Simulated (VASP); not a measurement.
# MgS (Fm-3m) in VASP: vibrations by perturbation theory with LDA

Aim: the vibrations by perturbation theory of MgS with LDA.

All numbers are computed with VASP 6.6.1; they aren't measurements. Logs are shortened: lines on timing, memory, paths and dates and some standing lists are left out, and cuts for length are marked.

## Step 1: The cell of the first run

The structure is cubic, space group Fm-3m (No. 225). The conventional cell has a = 5.203 Å, b = 5.203 Å, c = 5.203 Å, α = 90.00°, β = 90.00°, γ = 90.00°. Within 3.4 Å of Mg (site symmetry m-3m) lie 6 S at 2.60 Å. Within 3.4 Å of S (site symmetry m-3m) lie 6 Mg at 2.60 Å.

## Step 2: Vibrations by perturbation theory, LDA

The input, INCAR:

```
PREC = Accurate
ENCUT = 600
EDIFF = 1E-8
ISMEAR = 0
SIGMA = 0.01
LREAL = F
LASPH = T
NELM = 120
ALGO = Normal
ISIF = 2
LWAVE = F
LCHARG = F
GGA = CA
NBANDS = 11
IBRION = 8
NSW = 1
GGA_COMPAT = F
```

The input, KPOINTS:

```
regular mesh
0
Gamma
  6 6 6
```

The input, POSCAR:

```
MgS
1.0
    0.0000000000      2.6016500000      2.6016500000
    2.6016500000      0.0000000000      2.6016500000
    2.6016500000      2.6016500000      0.0000000000
Mg S
1 1
Direct
    0.0000000000      0.0000000000      0.0000000000
    0.5000000000      0.5000000000      0.5000000000
```

Potentials or basis: VASP PAW LDA potentials, release 64 (Mg, S).

The run is started by

```bash
$ cat potpaw_LDA.64/Mg/POTCAR potpaw_LDA.64/S/POTCAR > POTCAR
$ mpirun -np 1 vasp_std > vasp.out
```

OUTCAR:

```text
PREC = Accurate
   ENCUT = 600
   EDIFF = 1E-8
   ISMEAR = 0
   LREAL = F
   LASPH = T
   NELM = 120
   ISIF = 2
   GGA = CA
   IBRION = 8
   NSW = 1

 ion  position               nearest neighbor table
   1  0.000  0.000  0.000-   2 2.60   2 2.60   2 2.60   2 2.60   2 2.60   2 2.60
   2  0.500  0.500  0.500-   1 2.60   1 2.60   1 2.60   1 2.60   1 2.60   1 2.60

  LATTYP: Found a face centered cubic cell.
 ALAT       =     5.2033000000

  Lattice vectors:

 A1 = (   0.0000000000,   2.6016500000,   2.6016500000)
 A2 = (   2.6016500000,   0.0000000000,   2.6016500000)
 A3 = (   2.6016500000,   2.6016500000,   0.0000000000)

Analysis of symmetry for initial positions (statically):
=====================================================================
 Subroutine PRICEL returns:
 Original cell was already a primitive cell.

 Routine SETGRP: Setting up the symmetry group for a
 face centered cubic supercell.

 Subroutine GETGRP returns: Found 48 space group operations
 (whereof 48 operations were pure point group operations)
 out of a pool of 48 trial point group operations.

The static configuration has the point symmetry O_h .

Analysis of symmetry for dynamics (positions and initial velocities):
=====================================================================
 Subroutine PRICEL returns:
 Original cell was already a primitive cell.

 Routine SETGRP: Setting up the symmetry group for a
 face centered cubic supercell.

 Subroutine GETGRP returns: Found 48 space group operations
 (whereof 48 operations were pure point group operations)
 out of a pool of 48 trial point group operations.

The dynamic configuration has the point symmetry O_h .

 Subroutine INISYM returns: Found 48 space group operations
 (whereof 48 operations are pure point group operations),
 and found     1 'primitive' translations

----------------------------------------------------------------------------------------

                                     Primitive cell

  volume of cell :      35.2190

  direct lattice vectors                    reciprocal lattice vectors
     0.000000000  2.601650000  2.601650000    -0.192185728  0.192185728  0.192185728
     2.601650000  0.000000000  2.601650000     0.192185728 -0.192185728  0.192185728
     2.601650000  2.601650000  0.000000000     0.192185728  0.192185728 -0.192185728

  length of vectors
     3.679288715  3.679288715  3.679288715     0.332875446  0.332875446  0.332875446

  position of ions in fractional coordinates (direct lattice)
     0.000000000  0.000000000  0.000000000
     0.500000000  0.500000000  0.500000000

  ion indices of the primitive-cell ions
   primitive index   ion index
                 1           1
                 2           2

----------------------------------------------------------------------------------------

 KPOINTS: regular mesh

Automatic generation of k-mesh.
 Grid dimensions read from file:
 generate k-points for:    6    6    6

 Generating k-lattice:

  Cartesian coordinates                     Fractional coordinates (reciprocal lattice)
    -0.032030955  0.032030955  0.032030955     0.166666667  0.000000000  0.000000000
     0.032030955 -0.032030955  0.032030955     0.000000000  0.166666667  0.000000000
     0.032030955  0.032030955 -0.032030955     0.000000000  0.000000000  0.166666667

  Length of vectors
     0.055479241  0.055479241  0.055479241

  Shift w.r.t. Gamma in fractional coordinates (k-lattice)
     0.000000000  0.000000000  0.000000000

 Subroutine IBZKPT returns following result:
 ===========================================

 Found     16 irreducible k-points:

 Following reciprocal coordinates:
            Coordinates               Weight
  0.000000  0.000000  0.000000      1.000000
  0.166667  0.000000  0.000000      8.000000
  0.333333  0.000000  0.000000      8.000000
  0.500000  0.000000  0.000000      4.000000
  0.166667  0.166667  0.000000      6.000000
  0.333333  0.166667  0.000000     24.000000
[... 8 lines left out ...]
 -0.333333  0.333333  0.166667     24.000000
 -0.333333  0.500000  0.166667     12.000000
   k-points           NKPTS =     16   k-points in BZ     NKDIM =     16   number of bands    NBANDS=     11
   number of dos      NEDOS =    301   number of ions     NIONS =      2
   total plane-waves  NPLWV =  27000
   dimension x,y,z NGX =    30 NGY =   30 NGZ =   30
   dimension x,y,z NGXF=    60 NGYF=   60 NGZF=   60
   ions per type =               1   1
   NGX,Y,Z   is equivalent  to a cutoff of  13.56, 13.56, 13.56 a.u.
   NGXF,Y,Z  is equivalent  to a cutoff of  27.11, 27.11, 27.11 a.u.
 SYSTEM =  unknown system
   PREC   = accura    normal or accurate (medium, high low for compatibility)
   ISTART =      0    job   : 0-new  1-cont  2-samecut
   ICHARG =      2    charge: 1-file 2-atom 10-const
   ISPIN  =      1    spin polarized calculation?
   LNONCOLLINEAR =      F non collinear calculations
   LSORBIT =      F    spin-orbit coupling
   LASPH  =      T    aspherical Exc in radial PAW
   ENCUT  =  600.0 eV  44.10 Ry    6.64 a.u.   7.35  7.35  7.35*2*pi/ulx,y,z
   NELM   =    120;   NELMIN=  2; NELMDL= -5     # of ELM steps
   EDIFF  = 0.1E-07   stopping-criterion for ELM
   LREAL  =      F    real-space projection
   EDIFFG = 0.1E-06   stopping-criterion for IOM
   NSW    =      1    number of steps for IOM
   IBRION =      8    ionic relax: 0-MD 1-quasi-New 2-CG
   NFREE  =      0    steps in history (QN), initial steepest desc. (CG)
   ISIF   =      2    stress and relaxation
   ISYM   =      2    0-nonsym 1-usesym 2-fastsym
   POTIM  = 0.5000    time-step for ionic-motion
   TEBEG  =    0.0;   TEEND  =   0.0 temperature during run
   PSTRESS=    0.0 pullay stress
   NELECT =       8.0000    total number of electrons
   NUPDOWN=      -1.0000    fix difference up-down
   EMIN   =  10.00;   EMAX   =-10.00  energy-range for DOS
   EFERMI =   0.00;   METHOD = LEGACY
   ISMEAR =     0;   SIGMA  =   0.01  broadening in eV -4-tet -1-fermi 0-gaus
   EFERMI_NEDOS =   21; number of points for ismear=-14 and -15
   IALGO  =     38    algorithm
   IMIX   =      4    mixing-type and parameters
     AMIX     =   0.40;   BMIX     =  1.00
     AMIX_MAG =   1.60;   BMIX_MAG =  1.00
  volume/ion in A,a.u.               =      17.61       118.83
  Fermi-wavevector in a.u.,A,eV,Ry     =   0.998878  1.887606 13.575323  0.997758
  Thomas-Fermi vector in A             =   2.131131
   LORBIT       =      0    0 simple, 1 ext, 2 COOP (PROOUT), +10 PAW based schemes
   GGA     = CA    functional components
   LHFCALC =     F    Hartree Fock is set to
   AEXX    =    0.0000 exact exchange contribution
   IVDW    =     0    specifies the selected vdW correction
   LEPSILON=     F    determine dielectric tensor
   LRPA    =     F    only Hartree local field effects (RPA)
 non-spin polarized calculation
 Gauss-broadening in eV      SIGMA  =   0.01
  energy-cutoff  :      600.00
  volume of cell :       35.22
 maximum number of plane-waves:      1211
 NGX is ok and might be reduce to    30

--------------------------------------- Ionic step        1  -------------------------------------------

 number of electron       7.9999999 magnetization

 Free energy of the ion-electron system (eV)
  ---------------------------------------------------
  ext. energy  EPLUGINS =         0.00000000
  ---------------------------------------------------
  free energy    TOTEN  =        -9.56861555 eV

  energy without entropy =       -9.56861555  energy(sigma->0) =       -9.56861555

 E-fermi :   3.6838     XC(G=0):  -9.9875

 val. band max:        3.5829815143   @ k =   0.0000   0.0000   0.0000
 cond. band min:       6.1387328647   @ k =   0.5000   0.5000   0.0000
 fundamental gap:      2.5557513504
 Fermi energy:         3.6838426386

 k-point     1 :       0.0000    0.0000    0.0000
  band No.  band energies     occupation
      1      -9.0574      2.00000
      2       3.5830      2.00000
      3       3.5830      2.00000
      4       3.5830      2.00000
      5       7.0737      0.00000
      6      11.4185      0.00000
      7      11.4185      0.00000
      8      11.4185      0.00000
      9      13.8468      0.00000
     10      13.8468      0.00000
     11      15.9347      0.00000
[... 198 lines left out ...]
  band No.  band energies     occupation
      1      -7.3092      2.00000
      2      -0.2247      2.00000
      3       0.9595      2.00000
      4       1.3160      2.00000
      5       7.8052      0.00000
      6       9.6801      0.00000
      7      12.5505      0.00000
      8      13.2519      0.00000
      9      17.1041      0.00000
     10      18.3991      0.00000
     11      18.8981      0.00000

------------------------ aborting loop because EDIFF is reached ----------------------------------------

  FORCE on cell =-STRESS in cart. coord.  units (eV):
  Direction    XX          YY          ZZ          XY          YZ          ZX
  --------------------------------------------------------------------------------------
  -------------------------------------------------------------------------------------
  Total       -0.8333870     -0.8333870     -0.8333870      0.0000000     -0.0000000      0.0000000
  in kB      -37.9123508    -37.9123508    -37.9123508      0.0000000     -0.0000000      0.0000000
  external PRESSURE =     -37.9123508 kB  Pullay stress =       0.0000000 kB

 VOLUME and BASIS-vectors are now :
 -----------------------------------------------------------------------------
  energy-cutoff  :      600.00
  volume of cell :       35.22
      direct lattice vectors                 reciprocal lattice vectors
     0.000000000  2.601650000  2.601650000    -0.192185728  0.192185728  0.192185728
     2.601650000  0.000000000  2.601650000     0.192185728 -0.192185728  0.192185728
     2.601650000  2.601650000  0.000000000     0.192185728  0.192185728 -0.192185728

 POSITION                                       TOTAL-FORCE (eV/Angst)
 -----------------------------------------------------------------------------------
      0.00000      0.00000      0.00000         0.000000      0.000000      0.000000
      2.60165      2.60165      2.60165        -0.000000     -0.000000      0.000000
 -----------------------------------------------------------------------------------
    total drift:                               -0.000000     -0.000000      0.000000

  FREE ENERGIE OF THE ION-ELECTRON SYSTEM (eV)
  ---------------------------------------------------
  free  energy   TOTEN  =        -9.5686155501 eV

  energy  without entropy=       -9.5686155501  energy(sigma->0) =       -9.56861555

[... ionic steps 2 to 3 ...]

--------------------------------------- Ionic step        4  -------------------------------------------

------------------------ aborting loop because EDIFF is reached ----------------------------------------

[... ionic steps 5 to 6 ...]

--------------------------------------- Ionic step        7  -------------------------------------------

 Free energy of the ion-electron system (eV)
  ---------------------------------------------------
  ---------------------------------------------------
  free energy    TOTEN  =        -0.10538028 eV

  energy without entropy =       -0.10538028

------------------------ aborting loop because EDIFF is reached ----------------------------------------

 INTERNAL STRAIN TENSOR  FOR ION    2  DIRECTION 1   (eV/Angst):
 -----------------------------------------------------------------------------
    -0.01544 -0.00000  0.00000
     0.00000  0.01531  0.00000
     0.00000  0.00000  0.01531

 INTERNAL STRAIN TENSOR FOR ION    2 for displacements in x,y,z  (eV/Angst):
          X           Y           Z          XY          YZ          ZX
  --------------------------------------------------------------------------------
  x     0.00000     0.00000     0.00000     0.00000     0.00000     0.00000
  y     0.00000     0.00000     0.00000     0.00000     0.00000     0.00000
  z     0.00000     0.00000     0.00000     0.00000     0.00000     0.00000

 SECOND DERIVATIVES (NOT SYMMETRIZED)
 ------------------------------------
               1X          1Y          1Z          2X          2Y          2Z
  1X    -2.490843    0.000000    0.000000    2.490843    0.000000    0.000000
  1Y     0.000000   -2.490843    0.000000    0.000000    2.490843    0.000000
  1Z     0.000000    0.000000   -2.490843    0.000000    0.000000    2.490843
  2X     2.490181    0.000000    0.000000   -2.490181    0.000000    0.000000
  2Y     0.000000    2.490181    0.000000    0.000000   -2.490181    0.000000
  2Z     0.000000    0.000000    2.490181    0.000000    0.000000   -2.490181

 Eigenvectors and eigenvalues of the dynamical matrix
 ----------------------------------------------------

   1 f  =    6.635241 THz    41.690448 2PiTHz  221.327810 cm-1    27.441139 meV
             X         Y         Z           dx          dy          dz
      0.000000  0.000000  0.000000    -0.000000   -0.000000    0.754257
      2.601650  2.601650  2.601650    -0.000000   -0.000000   -0.656579
[... 21 lines left out ...]
   6 f/i=    0.000437 THz     0.002748 2PiTHz    0.014586 cm-1     0.001808 meV
             X         Y         Z           dx          dy          dz
      0.000000  0.000000  0.000000    -0.237341    0.592023    0.155802
      2.601650  2.601650  2.601650    -0.272650    0.680097    0.178980

--------------------------------------------------------------------------------------------------------

 ELASTIC MODULI CONTR FROM IONIC RELAXATION (kBar)
 Direction    XX          YY          ZZ          XY          YZ          ZX
 --------------------------------------------------------------------------------
 XX           0.0000      0.0000      0.0000      0.0000      0.0000      0.0000
 YY           0.0000      0.0000      0.0000      0.0000      0.0000      0.0000
 ZZ           0.0000      0.0000      0.0000      0.0000      0.0000      0.0000
 XY           0.0000      0.0000      0.0000      0.0000      0.0000      0.0000
 YZ           0.0000      0.0000      0.0000      0.0000      0.0000      0.0000
 ZX           0.0000      0.0000      0.0000      0.0000      0.0000      0.0000
 --------------------------------------------------------------------------------
```

Wall time 88 s (1 thread of Intel Xeon 8481C, shared host); peak memory 0.19 GiB.

What came out:

```
Highest phonon frequency at Γ, LO-TO splitting left out : 221 cm⁻¹
```

Phonon frequencies in cm⁻¹ (negative: imaginary):
| q point | frequencies |
| --- | --- |
| (0.000, 0.000, 0.000) | 0 0 0 221 221 221 |

Caveat: the cell stands under pressure or tension, which shifts response properties.
